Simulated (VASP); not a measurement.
# W12C13 in VASP: a series of runs

Runs on W12C13. Level: PBE. Tasks: single point.

All numbers are computed with VASP 6.6.1; they aren't measurements. Logs are shortened: lines on timing, memory, paths and dates and some standing lists are left out, and cuts for length are marked.

### Step 1. The cell of the first run

The cell holds a slab with vacuum, 25 atoms: a = 5.693 Å, b = 5.693 Å, c = 18.989 Å, α = 90.00°, β = 90.00°, γ = 120.00°.

### Step 2. Single point, PBE

Input file INCAR:

```
SYSTEM = W12C13
PREC = Accurate ; ENCUT = 520
EDIFF = 1E-6 ; ISMEAR = 0
SIGMA = 0.15 ; LREAL = Auto
LASPH = .True. ; NELM = 60
ALGO = Normal ; ISIF = 2
LWAVE = .False. ; LCHARG = .False.
GGA = PE ; NBANDS = 128
```

Input file KPOINTS:

```
regular mesh
0
Gamma
  3 3 1
  0 0 0
```

Input file POSCAR:

```
W12C13
1.0
    5.6929600000      0.0000000000      0.0000000000
   -2.8464800000      4.9302480000      0.0000000000
    0.0000000000      0.0000000000     18.9885500000
W C
12 13
Direct
    0.0000000000      0.0000000000      0.0526633155
    0.0011200315     -0.0011202276      0.2036676313
    0.0053224407     -0.0053232616      0.3611708108
    0.0000000000      0.5000000000      0.0526633155
    0.0003879568      0.4980493882      0.2033899903
    0.0043108484      0.4947712569      0.3587925882
    0.5000000000      0.0000000000      0.0526633155
    0.5019501936     -0.0003884186      0.2033899903
    0.5052278056     -0.0043117506      0.3587925882
    0.5000000000      0.5000000000      0.0526633155
    0.5007929062      0.4992067336      0.2015069608
    0.5018227853      0.4981763595      0.3469351267
    0.3333333333      0.1666666667      0.1262713583
    0.3318675634      0.1615387299      0.2760340837
    0.3595072623      0.1973168490      0.4279255130
    0.3333333333      0.6666666667      0.1262713583
    0.3345605155      0.6654389394      0.2757086771
    0.3430527176      0.6569462631      0.4198326360
    0.8333333333      0.1666666667      0.1262713583
    0.8367138504      0.1632857008      0.2788504125
    0.8382806653      0.1617184369      0.4199794613
    0.8333333333      0.6666666667      0.1262713583
    0.8384606798      0.6681319074      0.2760340837
    0.8026820597      0.6404917156      0.4279255130
    0.5467462655      0.4532526559      0.4544614518
```

Potentials or basis: VASP PAW PBE potentials, release 64 (W_sv, C).

Started as:

```
$ cat potpaw_PBE.64/W_sv/POTCAR potpaw_PBE.64/C/POTCAR > POTCAR
$ mpirun -np 1 vasp_std > vasp.out
```

OUTCAR:

```text
SYSTEM = W12C13
   PREC = Accurate
   ENCUT = 520
   EDIFF = 1E-6
   ISMEAR = 0
   LREAL = Auto
   LASPH = .True.
   NELM = 60
   ISIF = 2
   GGA = PE

 ion  position               nearest neighbor table
   1  0.000  0.000  0.053-  13 2.16  19 2.16  22 2.16   7 2.85   7 2.85   4 2.85   4 2.85  10 2.85
                            10 2.85   2 2.87
   2  0.001  0.999  0.204-  14 2.13  23 2.13  20 2.16  22 2.20  13 2.20  19 2.21   5 2.84   8 2.84
                            11 2.85  11 2.85   8 2.85   5 2.85   1 2.87   3 2.99
   3  0.005  0.995  0.361-  21 1.99  15 2.16  24 2.16  23 2.28  14 2.28  20 2.28   9 2.84   6 2.84
                             6 2.85   9 2.85  12 2.86  12 2.86   2 2.99
   4  0.000  0.500  0.053-  16 2.16  22 2.16  19 2.16  10 2.85  10 2.85   7 2.85   1 2.85   1 2.85
                             7 2.85   5 2.86
   5  0.000  0.498  0.203-  23 2.14  17 2.14  20 2.19  19 2.19  16 2.20  22 2.21   8 2.84   2 2.84
                            11 2.85  11 2.85   2 2.85   8 2.86   4 2.86   6 2.95
   6  0.004  0.495  0.359-  21 2.01  18 2.03  24 2.16  20 2.23  17 2.27  23 2.29  12 2.83   9 2.84
                             3 2.84   3 2.85   9 2.85  12 2.88   5 2.95
   7  0.500  0.000  0.053-  19 2.16  13 2.16  16 2.16   1 2.85   1 2.85   4 2.85  10 2.85  10 2.85
                             4 2.85   8 2.86
   8  0.502  1.000  0.203-  14 2.14  17 2.14  20 2.19  19 2.19  16 2.20  13 2.21   5 2.84   2 2.84
                            11 2.85  11 2.85   2 2.85   5 2.86   7 2.86   9 2.95
   9  0.505  0.996  0.359-  21 2.01  18 2.03  15 2.16  20 2.23  17 2.27  14 2.29  12 2.83   6 2.84
                             3 2.84   3 2.85   6 2.85  12 2.88   8 2.95
  10  0.500  0.500  0.053-  22 2.16  16 2.16  13 2.16  11 2.83   4 2.85   4 2.85   7 2.85   7 2.85
                             1 2.85   1 2.85
  11  0.501  0.499  0.202-  17 2.16  13 2.17  22 2.17  16 2.18  23 2.18  14 2.18  12 2.76  10 2.83
                             8 2.85   5 2.85   2 2.85   2 2.85   5 2.85   8 2.85
  12  0.502  0.498  0.347-  25 2.09  18 2.09  17 2.13  14 2.14  23 2.14  24 2.14  15 2.14  11 2.76
                             9 2.83   6 2.83   3 2.86   3 2.86   6 2.88   9 2.88
  13  0.333  0.167  0.126-   1 2.16   7 2.16  10 2.16  11 2.17   2 2.20   8 2.21
  14  0.332  0.162  0.276-   2 2.13  12 2.14   8 2.14  11 2.18   3 2.28   9 2.29
  15  0.360  0.197  0.428-  25 1.40  12 2.14   3 2.16   9 2.16
  16  0.333  0.667  0.126-   4 2.16  10 2.16   7 2.16  11 2.18   8 2.20   5 2.20
  17  0.335  0.665  0.276-  12 2.13   5 2.14   8 2.14  11 2.16   9 2.27   6 2.27
  18  0.343  0.657  0.420-   6 2.03   9 2.03  12 2.09
  19  0.833  0.167  0.126-   7 2.16   1 2.16   4 2.16   5 2.19   8 2.19   2 2.21
  20  0.837  0.163  0.279-   2 2.16   8 2.19   5 2.19   6 2.23   9 2.23   3 2.28
  21  0.838  0.162  0.420-   3 1.99   6 2.01   9 2.01
  22  0.833  0.667  0.126-  10 2.16   4 2.16   1 2.16  11 2.17   2 2.20   5 2.21
  23  0.838  0.668  0.276-   2 2.13  12 2.14   5 2.14  11 2.18   3 2.28   6 2.29
  24  0.803  0.640  0.428-  25 1.40  12 2.14   3 2.16   6 2.16
  25  0.547  0.453  0.454-  15 1.40  24 1.40  12 2.09

  LATTYP: Found a hexagonal cell.
 ALAT       =     5.6929600000
 C/A-ratio  =     3.3354441275

  Lattice vectors:
[... 173 lines left out ...]
   IALGO  =     38    algorithm
   IMIX   =      4    mixing-type and parameters
     AMIX     =   0.40;   BMIX     =  1.00
     AMIX_MAG =   1.60;   BMIX_MAG =  1.00
  volume/ion in A,a.u.               =      21.32       143.87
  Fermi-wavevector in a.u.,A,eV,Ry     =   1.218941  2.303465 20.215783  1.485818
  Thomas-Fermi vector in A             =   2.354211
   LORBIT       =      0    0 simple, 1 ext, 2 COOP (PROOUT), +10 PAW based schemes
   GGA     = PE    functional components
   LHFCALC =     F    Hartree Fock is set to
   AEXX    =    0.0000 exact exchange contribution
   IVDW    =     0    specifies the selected vdW correction
   LEPSILON=     F    determine dielectric tensor
   LRPA    =     F    only Hartree local field effects (RPA)
 non-spin polarized calculation
 Gauss-broadening in eV      SIGMA  =   0.15
  energy-cutoff  :      520.00
  volume of cell :      532.97
 maximum number of plane-waves:     14382
 NGX is ok and might be reduce to    42
   NGX = 21   NGY = 21   NGZ = 71

 number of electron     220.0000014 magnetization

 Free energy of the ion-electron system (eV)
  ---------------------------------------------------
  ext. energy  EPLUGINS =         0.00000000
  ---------------------------------------------------
  free energy    TOTEN  =      -261.21886414 eV

  energy without entropy =     -261.13755312  energy(sigma->0) =     -261.17820863

 E-fermi :   2.3378     XC(G=0):  -7.5581

 val. band max:        2.2727149611   @ k =   0.0000   0.0000   0.0000
 cond. band min:       2.3670412155   @ k =   0.0000   0.0000   0.0000
 fundamental gap:      0.0943262544
 Fermi energy:         2.3378040248

 k-point     1 :       0.0000    0.0000    0.0000
  band No.  band energies     occupation
      1     -71.5860      2.00000
      2     -71.5154      2.00000
      3     -71.5150      2.00000
      4     -71.5077      2.00000
      5     -71.4914      2.00000
      6     -71.4472      2.00000
[... 489 lines left out ...]
    121       4.5057      0.00000
    122       4.8096      0.00000
 [bands above 122 left out]

------------------------ aborting loop because EDIFF is reached ----------------------------------------

  FORCE on cell =-STRESS in cart. coord.  units (eV):
  Direction    XX          YY          ZZ          XY          YZ          ZX
  --------------------------------------------------------------------------------------
  -------------------------------------------------------------------------------------
  Total       28.4532141     26.3742146      0.6787591     -1.8004665      1.6451556     -2.8494917
  in kB       85.5348728     79.2850707      2.0404573     -5.4124879      4.9455984     -8.5660239
  external PRESSURE =      55.6201336 kB  Pullay stress =       0.0000000 kB

 VOLUME and BASIS-vectors are now :
 -----------------------------------------------------------------------------
  energy-cutoff  :      520.00
  volume of cell :      532.97
      direct lattice vectors                 reciprocal lattice vectors
     5.692960000  0.000000000  0.000000000     0.175655546  0.101414777  0.000000000
    -2.846480000  4.930248000  0.000000000     0.000000000  0.202829553  0.000000000
     0.000000000  0.000000000 18.988550000     0.000000000  0.000000000  0.052663316

 POSITION                                       TOTAL-FORCE (eV/Angst)
 -----------------------------------------------------------------------------------
      0.00000      0.00000      1.00000         0.031069     -0.017937      0.409706
     -2.83692      4.92473      3.86735        -0.003627      0.002094     -0.008056
     -2.80103      4.90400      6.85811         0.029346     -0.016943      0.006750
     -1.42324      2.46512      1.00000        -0.005529     -0.041444      0.396389
     -1.41548      2.45551      3.86208         0.012594     -0.008449      0.018140
     -1.38381      2.43934      6.81295         0.063823      0.027166      0.093582
[... 17 lines left out ...]
      2.74649      3.15778      8.12568         0.004018     -0.044583     -0.060773
      1.82243      2.23465      8.62956        -0.996380      0.575260      0.123413
 -----------------------------------------------------------------------------------
    total drift:                                0.008736      0.015708     -0.007326

  FREE ENERGIE OF THE ION-ELECTRON SYSTEM (eV)
  ---------------------------------------------------
  free  energy   TOTEN  =      -261.2188641372 eV

  energy  without entropy=     -261.1375531232  energy(sigma->0) =     -261.17820863
```

stdout:

```text
POSCAR found type information on POSCAR W C
 POSCAR found :  2 types and      25 ions
 scaLAPACK will be used
 LDA part: xc-table for (Slater+PW92), standard interpolation
 POSCAR, INCAR and KPOINTS ok, starting setup
 FFT: planning ... GRIDC
 FFT: planning ... GRID_SOFT
 FFT: planning ... GRID
 WAVECAR not read
 entering main loop
```

Run time: 24 min. Hardware: 1 thread of Intel Xeon 8259CL, shared host; peak memory 0.63 GiB.

Results:

```yaml
Free_energy: -261.2189 eV
Largest_force: 1.157 eV/Å
Band_gap_on_the_k_mesh: zero (bands 110 and 111 overlap by 0.93 eV)
```

Forces on the atoms (eV/Å):
```
W    0.031 -0.018  0.410
W   -0.004  0.002 -0.008
W    0.029 -0.017  0.007
W   -0.006 -0.041  0.396
W    0.013 -0.008  0.018
W    0.064  0.027  0.094
W    0.033  0.026  0.396
W    0.014 -0.007  0.018
W    0.008 -0.069  0.094
W    0.024 -0.014  0.181
W    0.009 -0.005 -0.046
W    0.096 -0.055 -0.197
C    0.048 -0.189 -0.462
C    0.028 -0.048 -0.045
C    0.041  0.019 -0.061
C   -0.073  0.042 -0.451
C    0.014 -0.008 -0.019
C    0.392 -0.226  0.366
C    0.017 -0.010 -0.424
C    0.001  0.000  0.067
C   -0.030  0.017  0.111
C    0.187  0.053 -0.462
C    0.056  0.000 -0.045
C    0.004 -0.045 -0.061
C   -0.996  0.575  0.123
```

Levels at points of the mesh, in eV from the Fermi level:
```
           k point  band 106  band 107  band 108  band 109  band 110  band 111  band 112  band 113  band 114  band 115
(0.00, 0.00, 0.00)     -0.07      0.03      0.16      0.61      0.70      0.72      0.77      1.07      1.22      1.40
```

Caveat: the k points lie up to 0.42 Å⁻¹ apart, too coarse for converged energies and pressures of a metal; there is no dipole correction, which matters where the two faces differ; spin-orbit coupling is left out, which moves the levels of the heavy elements.

### Step 3. Single point, PBE

Input file INCAR:

```
ALGO = Normal
EDIFF = 1E-6
ENCUT = 520
GGA = PE
ISIF = 2
ISMEAR = 0
LASPH = True
LCHARG = True
LELF = True
LREAL = Auto
LVHAR = True
LWAVE = False
NBANDS = 128
NELM = 100
PREC = Accurate
SIGMA = 0.15
```

Input file KPOINTS:

```
k-points
0
Gamma
  3 3 1
```

Input file POSCAR:

```
W12C13
1.0
    5.6929600000      0.0000000000      0.0000000000
   -2.8464800000      4.9302480000      0.0000000000
    0.0000000000      0.0000000000     18.9885500000
W C
12 13
Direct
    0.0000000000      0.0000000000      0.0526633155
    0.0011499157     -0.0011500436      0.2037044956
    0.0052544602     -0.0052551109      0.3615345564
    0.0000000000      0.5000000000      0.0526633155
    0.0007997058      0.4976995072      0.2035835806
    0.0054292568      0.4954728444      0.3599820945
    0.5000000000      0.0000000000      0.0526633155
    0.5023000958     -0.0008001626      0.2035835806
    0.5045264249     -0.0054299500      0.3599820945
    0.5000000000      0.5000000000      0.0526633155
    0.5011788745      0.4988207490      0.2010698553
    0.5041550741      0.4958442253      0.3450915420
    0.3333333333      0.1666666667      0.1262713583
    0.3323477265      0.1601923473      0.2756188335
    0.3628265164      0.2005838246      0.4270648364
    0.3333333333      0.6666666667      0.1262713583
    0.3345655333      0.6654338686      0.2755452101
    0.3577605633      0.6422386866      0.4237309326
    0.8333333333      0.1666666667      0.1262713583
    0.8365625588      0.1634370117      0.2796281443
    0.8382004743      0.1617983517      0.4203166645
    0.8333333333      0.6666666667      0.1262713583
    0.8398073276      0.6676518098      0.2756188335
    0.7994152601      0.6371726128      0.4270648364
    0.5222735709      0.4777256641      0.4531530317
```

Potentials or basis: VASP PAW PBE potentials, release 64 (W_sv, C).

Started as:

```
$ cat potpaw_PBE.64/W_sv/POTCAR potpaw_PBE.64/C/POTCAR > POTCAR
$ mpirun -np 1 vasp_std > vasp.out
```

OUTCAR:

```text
EDIFF = 1E-6
   ENCUT = 520
   GGA = PE
   ISIF = 2
   ISMEAR = 0
   LASPH = True
   LREAL = Auto
   NELM = 100
   PREC = Accurate

 ion  position               nearest neighbor table
   1  0.000  0.000  0.053-  13 2.16  19 2.16  22 2.16   7 2.85   7 2.85   4 2.85   4 2.85  10 2.85
                            10 2.85   2 2.87
   2  0.001  0.999  0.204-  14 2.13  23 2.13  20 2.17  22 2.20  13 2.20  19 2.21   5 2.84   8 2.84
                            11 2.85  11 2.85   8 2.85   5 2.85   1 2.87   3 3.00
   3  0.005  0.995  0.362-  21 1.99  15 2.16  24 2.16  20 2.28  23 2.29  14 2.29   9 2.84   6 2.84
                             6 2.85   9 2.85  12 2.86  12 2.86   2 3.00
[... 758 lines left out ...]
  external PRESSURE =      48.6277309 kB  Pullay stress =       0.0000000 kB

 VOLUME and BASIS-vectors are now :
 -----------------------------------------------------------------------------
  energy-cutoff  :      520.00
  volume of cell :      532.97
      direct lattice vectors                 reciprocal lattice vectors
     5.692960000  0.000000000  0.000000000     0.175655546  0.101414777  0.000000000
    -2.846480000  4.930248000  0.000000000     0.000000000  0.202829553  0.000000000
     0.000000000  0.000000000 18.988550000     0.000000000  0.000000000  0.052663316

 POSITION                                       TOTAL-FORCE (eV/Angst)
 -----------------------------------------------------------------------------------
      0.00000      0.00000      1.00000         0.013341     -0.007702      0.415074
     -2.83666      4.92458      3.86805         0.002794     -0.001613      0.001490
     -2.80161      4.90434      6.86502         0.007153     -0.004130      0.063824
     -1.42324      2.46512      1.00000         0.015507     -0.028551      0.401831
     -1.41214      2.45378      3.86576         0.032000     -0.018712      0.029500
     -1.37945      2.44280      6.83554         0.036349      0.059724      0.203616
[... 17 lines left out ...]
      2.73734      3.14142      8.10934        -0.038038     -0.123735     -0.108175
      1.61345      2.35531      8.60472        -2.000457      1.154965     -0.140289
 -----------------------------------------------------------------------------------
    total drift:                                0.016835      0.008269      0.022833

  FREE ENERGIE OF THE ION-ELECTRON SYSTEM (eV)
  ---------------------------------------------------
  free  energy   TOTEN  =      -261.9321143935 eV

  energy  without entropy=     -261.8154273352  energy(sigma->0) =     -261.87377086
```

stdout:

```text
POSCAR found type information on POSCAR W C
 POSCAR found :  2 types and      25 ions
 scaLAPACK will be used
 LDA part: xc-table for (Slater+PW92), standard interpolation
 POSCAR, INCAR and KPOINTS ok, starting setup
 FFT: planning ... GRIDC
 FFT: planning ... GRID_SOFT
 FFT: planning ... GRID
 WAVECAR not read
 entering main loop
```

It took 25 min on 1 thread of Intel Xeon 8259CL, shared host; peak memory 0.64 GiB.

Results:

- Free energy: -261.9321 eV
- Largest force: 2.314 eV/Å
- Band gap on the k mesh: zero (bands 110 and 111 overlap by 0.91 eV)

Forces on the atoms (eV/Å):
```
W    0.013 -0.008  0.415
W    0.003 -0.002  0.001
W    0.007 -0.004  0.064
W    0.016 -0.029  0.402
W    0.032 -0.019  0.029
W    0.036  0.060  0.204
W    0.032  0.001  0.402
W    0.032 -0.018  0.029
W   -0.034 -0.061  0.204
W    0.015 -0.009  0.115
W    0.028 -0.016 -0.088
W    0.187 -0.108 -0.400
C    0.064 -0.236 -0.490
C    0.063 -0.077 -0.075
C    0.088  0.095 -0.108
C   -0.090  0.052 -0.471
C   -0.011  0.006 -0.035
C    1.173 -0.677  0.765
C    0.056 -0.032 -0.447
C   -0.009  0.005  0.148
C    0.002 -0.001  0.148
C    0.236  0.062 -0.490
C    0.098 -0.016 -0.075
C   -0.038 -0.124 -0.108
C   -2.000  1.155 -0.140
```

Caveat: the k points lie up to 0.42 Å⁻¹ apart, too coarse for converged energies and pressures of a metal; there is no dipole correction, which matters where the two faces differ; spin-orbit coupling is left out, which moves the levels of the heavy elements.

The gap in the log of VASP goes by the Fermi energy; the results here count the filled bands.